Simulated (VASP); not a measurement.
# SrTl (Pm-3m) in VASP: further runs

Runs on SrTl. Level: LDA. Tasks: single point.

Program: VASP 6.6.1. These are calculated values, not measurements. Logs are shortened: lines on timing, memory, paths and dates and some standing lists are left out, and cuts for length are marked.

**1. The cell of the first run**

It takes space group Pm-3m (No. 221, cubic). Conventional cell: a = 3.954 Å, b = 3.954 Å, c = 3.954 Å, α = 90.00°, β = 90.00°, γ = 90.00°. Within 4.5 Å of Sr (site symmetry m-3m) lie 8 Tl at 3.42 Å and 6 Sr at 3.95 Å. Within 4.5 Å of Tl (site symmetry m-3m) lie 8 Sr at 3.42 Å and 6 Tl at 3.95 Å.

**2. Single point, LDA**

Input file INCAR:

```
PREC = Accurate
ENCUT = 500
EDIFF = 1E-6
ISMEAR = 0
SIGMA = 0.15
LREAL = F
LASPH = T
NELM = 120
ALGO = Normal
ISIF = 2
LWAVE = F
LCHARG = F
NBANDS = 18
GGA_COMPAT = F
```

Input file KPOINTS:

```
Automatic mesh
0
Gamma
  8 8 8
```

Input file POSCAR:

```
SrTl
1.0
    3.9541334111      0.0000000000      0.0000000000
    0.0000000000      3.9541334111      0.0000000000
    0.0000000000      0.0000000000      3.9541334111
Sr Tl
1 1
Direct
    0.0000000000      0.0000000000      0.0000000000
    0.5000000000      0.5000000000      0.5000000000
```

Potentials or basis: VASP PAW LDA potentials, release 64 (Sr_sv, Tl_d).

On the command line:

```
$ cat potpaw_LDA.64/Sr_sv/POTCAR potpaw_LDA.64/Tl_d/POTCAR > POTCAR
$ mpirun -np 1 vasp_std > vasp.out
```

OUTCAR:

```text
PREC = Accurate
   ENCUT = 500
   EDIFF = 1E-6
   ISMEAR = 0
   LREAL = F
   LASPH = T
   NELM = 120
   ISIF = 2

 ion  position               nearest neighbor table
   1  0.000  0.000  0.000-   2 3.42   2 3.42   2 3.42   2 3.42   2 3.42   2 3.42   2 3.42   2 3.42

   2  0.500  0.500  0.500-   1 3.42   1 3.42   1 3.42   1 3.42   1 3.42   1 3.42   1 3.42   1 3.42

  LATTYP: Found a simple cubic cell.
 ALAT       =     3.9541334111

  Lattice vectors:

 A1 = (   3.9541334111,   0.0000000000,   0.0000000000)
 A2 = (   0.0000000000,   3.9541334111,   0.0000000000)
 A3 = (   0.0000000000,   0.0000000000,   3.9541334111)

Analysis of symmetry for initial positions (statically):
=====================================================================
 Subroutine PRICEL returns:
 Original cell was already a primitive cell.

 Routine SETGRP: Setting up the symmetry group for a
 simple cubic supercell.

 Subroutine GETGRP returns: Found 48 space group operations
 (whereof 48 operations were pure point group operations)
 out of a pool of 48 trial point group operations.

The static configuration has the point symmetry O_h .

Analysis of symmetry for dynamics (positions and initial velocities):
=====================================================================
 Subroutine PRICEL returns:
 Original cell was already a primitive cell.

 Routine SETGRP: Setting up the symmetry group for a
 simple cubic supercell.

 Subroutine GETGRP returns: Found 48 space group operations
 (whereof 48 operations were pure point group operations)
 out of a pool of 48 trial point group operations.

The dynamic configuration has the point symmetry O_h .

 Subroutine INISYM returns: Found 48 space group operations
 (whereof 48 operations are pure point group operations),
 and found     1 'primitive' translations

----------------------------------------------------------------------------------------

                                     Primitive cell

  volume of cell :      61.8236

  direct lattice vectors                    reciprocal lattice vectors
     3.954133411  0.000000000  0.000000000     0.252899914  0.000000000  0.000000000
     0.000000000  3.954133411  0.000000000     0.000000000  0.252899914  0.000000000
     0.000000000  0.000000000  3.954133411     0.000000000  0.000000000  0.252899914

  length of vectors
     3.954133411  3.954133411  3.954133411     0.252899914  0.252899914  0.252899914

  position of ions in fractional coordinates (direct lattice)
     0.000000000  0.000000000  0.000000000
     0.500000000  0.500000000  0.500000000

  ion indices of the primitive-cell ions
   primitive index   ion index
                 1           1
                 2           2

----------------------------------------------------------------------------------------

 KPOINTS: Automatic mesh

Automatic generation of k-mesh.
 Grid dimensions read from file:
 generate k-points for:    8    8    8

 Generating k-lattice:

  Cartesian coordinates                     Fractional coordinates (reciprocal lattice)
     0.031612489  0.000000000  0.000000000     0.125000000  0.000000000  0.000000000
     0.000000000  0.031612489  0.000000000     0.000000000  0.125000000  0.000000000
     0.000000000  0.000000000  0.031612489     0.000000000  0.000000000  0.125000000

  Length of vectors
     0.031612489  0.031612489  0.031612489

  Shift w.r.t. Gamma in fractional coordinates (k-lattice)
     0.000000000  0.000000000  0.000000000

 Subroutine IBZKPT returns following result:
 ===========================================

 Found     35 irreducible k-points:

 Following reciprocal coordinates:
            Coordinates               Weight
  0.000000  0.000000  0.000000      1.000000
  0.125000  0.000000  0.000000      6.000000
  0.250000  0.000000  0.000000      6.000000
  0.375000  0.000000  0.000000      6.000000
  0.500000  0.000000  0.000000      3.000000
  0.125000  0.125000  0.000000     12.000000
[... 16 lines left out ...]
  0.375000  0.375000  0.125000     24.000000
  0.500000  0.375000  0.125000     24.000000
 [... further k-points ...]
   k-points           NKPTS =     35   k-points in BZ     NKDIM =     35   number of bands    NBANDS=     18
   number of dos      NEDOS =    301   number of ions     NIONS =      2
   total plane-waves  NPLWV =  27000
   dimension x,y,z NGX =    30 NGY =   30 NGZ =   30
   dimension x,y,z NGXF=    60 NGYF=   60 NGZF=   60
   ions per type =               1   1
   NGX,Y,Z   is equivalent  to a cutoff of  12.61, 12.61, 12.61 a.u.
   NGXF,Y,Z  is equivalent  to a cutoff of  25.23, 25.23, 25.23 a.u.
 SYSTEM =  unknown system
   PREC   = accura    normal or accurate (medium, high low for compatibility)
   ISTART =      0    job   : 0-new  1-cont  2-samecut
   ICHARG =      2    charge: 1-file 2-atom 10-const
   ISPIN  =      1    spin polarized calculation?
   LNONCOLLINEAR =      F non collinear calculations
   LSORBIT =      F    spin-orbit coupling
   LASPH  =      T    aspherical Exc in radial PAW
   ENCUT  =  500.0 eV  36.75 Ry    6.06 a.u.   7.21  7.21  7.21*2*pi/ulx,y,z
   NELM   =    120;   NELMIN=  2; NELMDL= -5     # of ELM steps
   EDIFF  = 0.1E-05   stopping-criterion for ELM
   LREAL  =      F    real-space projection
   EDIFFG = 0.1E-04   stopping-criterion for IOM
   NSW    =      0    number of steps for IOM
   IBRION =     -1    ionic relax: 0-MD 1-quasi-New 2-CG
   NFREE  =      0    steps in history (QN), initial steepest desc. (CG)
   ISIF   =      2    stress and relaxation
   ISYM   =      2    0-nonsym 1-usesym 2-fastsym
   POTIM  = 0.5000    time-step for ionic-motion
   TEBEG  =    0.0;   TEEND  =   0.0 temperature during run
   PSTRESS=    0.0 pullay stress
   NELECT =      23.0000    total number of electrons
   NUPDOWN=      -1.0000    fix difference up-down
   EMIN   =  10.00;   EMAX   =-10.00  energy-range for DOS
   EFERMI =   0.00;   METHOD = LEGACY
   ISMEAR =     0;   SIGMA  =   0.15  broadening in eV -4-tet -1-fermi 0-gaus
   EFERMI_NEDOS =   21; number of points for ismear=-14 and -15
   IALGO  =     38    algorithm
   IMIX   =      4    mixing-type and parameters
     AMIX     =   0.40;   BMIX     =  1.00
     AMIX_MAG =   1.60;   BMIX_MAG =  1.00
  volume/ion in A,a.u.               =      30.91       208.60
  Fermi-wavevector in a.u.,A,eV,Ry     =   1.177424  2.225008 18.862120  1.386327
  Thomas-Fermi vector in A             =   2.313771
   LORBIT       =      0    0 simple, 1 ext, 2 COOP (PROOUT), +10 PAW based schemes
   GGA     = CA    functional components
   LHFCALC =     F    Hartree Fock is set to
   AEXX    =    0.0000 exact exchange contribution
   IVDW    =     0    specifies the selected vdW correction
   LEPSILON=     F    determine dielectric tensor
   LRPA    =     F    only Hartree local field effects (RPA)
 non-spin polarized calculation
 Gauss-broadening in eV      SIGMA  =   0.15
  energy-cutoff  :      500.00
  volume of cell :       61.82
 maximum number of plane-waves:      1596
 NGX is ok and might be reduce to    30

 number of electron      23.0000002 magnetization

 Free energy of the ion-electron system (eV)
  ---------------------------------------------------
  ext. energy  EPLUGINS =         0.00000000
  ---------------------------------------------------
  free energy    TOTEN  =        -5.89289925 eV

  energy without entropy =       -5.87426857  energy(sigma->0) =       -5.88358391

 E-fermi :   4.6337     XC(G=0):  -9.8451

 val. band max:        4.5815131131   @ k =   0.2500   0.2500   0.0000
 cond. band min:       4.6764389886   @ k =   0.3750   0.2500   0.1250
 fundamental gap:      0.0949258755
 Fermi energy:         4.6337301940

 k-point     1 :       0.0000    0.0000    0.0000
  band No.  band energies     occupation
      1     -30.8474      2.00000
      2     -12.8997      2.00000
      3     -12.8997      2.00000
      4     -12.8997      2.00000
      5      -6.8734      2.00000
      6      -6.8734      2.00000
[... 10 lines left out ...]
     17       9.8780      0.00000
     18       9.8780      0.00000

 k-point     2 :       0.1250    0.0000    0.0000
  band No.  band energies     occupation
      1     -30.8452      2.00000
      2     -12.9445      2.00000
      3     -12.8974      2.00000
      4     -12.8974      2.00000
      5      -6.8703      2.00000
      6      -6.8455      2.00000
[... 10 lines left out ...]
     17      10.2964      0.00000
     18      10.2965      0.00000

 k-point     3 :       0.2500    0.0000    0.0000
  band No.  band energies     occupation
      1     -30.8397      2.00000
      2     -13.0501      2.00000
      3     -12.8920      2.00000
      4     -12.8920      2.00000
      5      -6.8626      2.00000
      6      -6.7781      2.00000
[... 10 lines left out ...]
     17      11.2141      0.00000
     18      11.2141      0.00000

 k-point     4 :       0.3750    0.0000    0.0000
  band No.  band energies     occupation
      1     -30.8343      2.00000
      2     -13.1523      2.00000
      3     -12.8866      2.00000
      4     -12.8866      2.00000
      5      -6.8549      2.00000
      6      -6.7448      2.00000
[... 10 lines left out ...]
     17      12.1085      0.00000
     18      12.3841      0.00000

 k-point     5 :       0.5000    0.0000    0.0000
  band No.  band energies     occupation
      1     -30.8321      2.00000
      2     -13.1936      2.00000
      3     -12.8844      2.00000
      4     -12.8844      2.00000
      5      -6.8516      2.00000
      6      -6.7478      2.00000
[... 10 lines left out ...]
     17      11.4593      0.00000
     18      11.8057      0.00000

 k-point     6 :       0.1250    0.1250    0.0000
  band No.  band energies     occupation
      1     -30.8430      2.00000
      2     -12.9479      2.00000
      3     -12.9342      2.00000
      4     -12.8948      2.00000
      5      -6.8554      2.00000
      6      -6.8299      2.00000
[... 10 lines left out ...]
     17       9.6423      0.00000
     18      10.8308      0.00000

 k-point     7 :       0.2500    0.1250    0.0000
  band No.  band energies     occupation
      1     -30.8376      2.00000
      2     -13.0447      2.00000
      3     -12.9319      2.00000
      4     -12.8884      2.00000
      5      -6.8445      2.00000
      6      -6.7676      2.00000
[... 10 lines left out ...]
     17      10.1197      0.00000
     18      11.6097      0.00000

 k-point     8 :       0.3750    0.1250    0.0000
  band No.  band energies     occupation
      1     -30.8322      2.00000
      2     -13.1438      2.00000
      3     -12.9241      2.00000
      4     -12.8819      2.00000
      5      -6.8374      2.00000
      6      -6.7620      2.00000
[... 10 lines left out ...]
     17      10.9053      0.00000
     18      12.4169      0.00000
[... 229 lines left out ...]
     17      10.8656      0.00000
     18      12.3178      0.00000

 k-point    20 :       0.2500    0.2500    0.1250
  band No.  band energies     occupation
      1     -30.8302      2.00000
      2     -13.0349      2.00000
      3     -13.0131      2.00000
      4     -12.9185      2.00000
      5      -6.7907      2.00000
      6      -6.7772      2.00000
[... 10 lines left out ...]
     17      10.3375      0.00000
     18      11.6673      0.00000

 k-point    21 :       0.3750    0.2500    0.1250
  band No.  band energies     occupation
      1     -30.8250      2.00000
      2     -13.1171      2.00000
      3     -13.0092      2.00000
      4     -12.9088      2.00000
      5      -6.8067      2.00000
      6      -6.7801      2.00000
[... 10 lines left out ...]
     17      10.5634      0.00000
     18      11.5734      0.00000

 k-point    22 :       0.5000    0.2500    0.1250
  band No.  band energies     occupation
      1     -30.8229      2.00000
      2     -13.1543      2.00000
      3     -13.0038      2.00000
      4     -12.9047      2.00000
      5      -6.8189      2.00000
      6      -6.7776      2.00000
[... 10 lines left out ...]
     17      10.9195      0.00000
     18      11.6972      0.00000

 k-point    23 :       0.3750    0.3750    0.1250
  band No.  band energies     occupation
      1     -30.8199      2.00000
      2     -13.1026      2.00000
      3     -13.0922      2.00000
      4     -12.8979      2.00000
      5      -6.8351      2.00000
      6      -6.7812      2.00000
[... 10 lines left out ...]
     17      10.7385      0.00000
     18      11.1339      0.00000

 k-point    24 :       0.5000    0.3750    0.1250
  band No.  band energies     occupation
      1     -30.8178      2.00000
      2     -13.1331      2.00000
      3     -13.0894      2.00000
      4     -12.8932      2.00000
      5      -6.8470      2.00000
      6      -6.7825      2.00000
[... 10 lines left out ...]
     17      10.9466      0.00000
     18      11.4995      0.00000

 [... further k-points ...]
[... 5 lines left out ...]
  --------------------------------------------------------------------------------------
  -------------------------------------------------------------------------------------
  Total        0.0140891      0.0140891      0.0140891      0.0000000      0.0000000     -0.0000000
  in kB        0.3651228      0.3651228      0.3651228      0.0000000      0.0000000     -0.0000000
  external PRESSURE =       0.3651228 kB  Pullay stress =       0.0000000 kB

 VOLUME and BASIS-vectors are now :
 -----------------------------------------------------------------------------
  energy-cutoff  :      500.00
  volume of cell :       61.82
      direct lattice vectors                 reciprocal lattice vectors
     3.954133411  0.000000000  0.000000000     0.252899914  0.000000000  0.000000000
     0.000000000  3.954133411  0.000000000     0.000000000  0.252899914  0.000000000
     0.000000000  0.000000000  3.954133411     0.000000000  0.000000000  0.252899914

 POSITION                                       TOTAL-FORCE (eV/Angst)
 -----------------------------------------------------------------------------------
      0.00000      0.00000      0.00000         0.000000      0.000000      0.000000
      1.97707      1.97707      1.97707         0.000000      0.000000      0.000000
 -----------------------------------------------------------------------------------
    total drift:                                0.000000      0.000000      0.000000

  FREE ENERGIE OF THE ION-ELECTRON SYSTEM (eV)
  ---------------------------------------------------
  free  energy   TOTEN  =        -5.8928992450 eV

  energy  without entropy=       -5.8742685675  energy(sigma->0) =       -5.88358391
```

It took 30 s on 1 thread of Intel Xeon (Emerald Rapids), shared host; peak memory 0.17 GiB.

What came out:

| Property | Result |
| --- | --- |
| Free energy | -5.8929 eV |
| Pressure | 0.0 GPa |
| Band gap on the k mesh | zero (an odd number of electrons rules out a gap without spin polarisation) |

Levels at points of the mesh, in eV from the Fermi level:
| k point | band 10 | band 11 | band 12 | band 13 | band 14 | band 15 |
| --- | --- | --- | --- | --- | --- | --- |
| (0.00, 0.00, 0.00) | -8.12 | 1.20 | 1.20 | 3.05 | 3.05 | 3.05 |
| (0.50, 0.00, 0.00) | -6.43 | -3.10 | 1.54 | 1.60 | 1.60 | 5.20 |
| (0.50, 0.50, 0.00) | -6.07 | -0.79 | -0.79 | 1.01 | 3.82 | 3.82 |
| (0.50, 0.50, 0.50) | -4.65 | -1.59 | -1.59 | -1.59 | 4.74 | 4.74 |

Caveat: spin-orbit coupling is left out, which moves the levels of the heavy elements.

**3. Single point, LDA**

Input file INCAR:

```
ALGO     = Normal         # electronic algorithm
EDIFF    = 1E-6           # SCF threshold, eV
ENCUT    = 500            # plane-wave cutoff, eV
GGA_COMPAT= F            
ISIF     = 2              # what is computed and relaxed
ISMEAR   = 0              # smearing method
LASPH    = T              # aspherical terms in the spheres
LCHARG   = T              # write CHGCAR
LELF     = T              # ELF
LREAL    = F              # projectors in reciprocal space
LVHAR    = T            
LWAVE    = F              # write WAVECAR
NBANDS   = 18             # bands
NELM     = 120            # most SCF steps
PREC     = Accurate       # precision mode
SIGMA    = 0.1            # smearing width, eV
```

Input file KPOINTS:

```
k-points
0
Gamma
  10 10 10
```

POSCAR is that of step 2.

Potentials or basis: VASP PAW LDA potentials, release 64 (Sr_sv, Tl_d).

On the command line:

```
$ cat potpaw_LDA.64/Sr_sv/POTCAR potpaw_LDA.64/Tl_d/POTCAR > POTCAR
$ mpirun -np 1 vasp_std > vasp.out
```

It took 38 s on 1 thread of Intel Xeon 8481C, shared host; peak memory 0.19 GiB.

It converged, with:

| Property | Result |
| --- | --- |
| Free energy | -5.8902 eV |
| Pressure | 0.1 GPa |
| Band gap on the k mesh | zero (an odd number of electrons rules out a gap without spin polarisation) |

Levels at points of the mesh, in eV from the Fermi level:
```tsv
k point	band 9	band 10	band 11	band 12	band 13	band 14
(0.00, 0.00, 0.00)	-11.42	-8.18	1.14	1.14	2.99	2.99
(0.50, 0.00, 0.00)	-11.38	-6.49	-3.16	1.48	1.54	1.54
(0.50, 0.50, 0.00)	-11.27	-6.13	-0.85	-0.85	0.95	3.76
(0.50, 0.50, 0.50)	-11.27	-4.71	-1.65	-1.65	-1.65	4.68
```

Caveat: spin-orbit coupling is left out, which moves the levels of the heavy elements.

The gap in the log of VASP goes by the Fermi energy; the results here count the filled bands.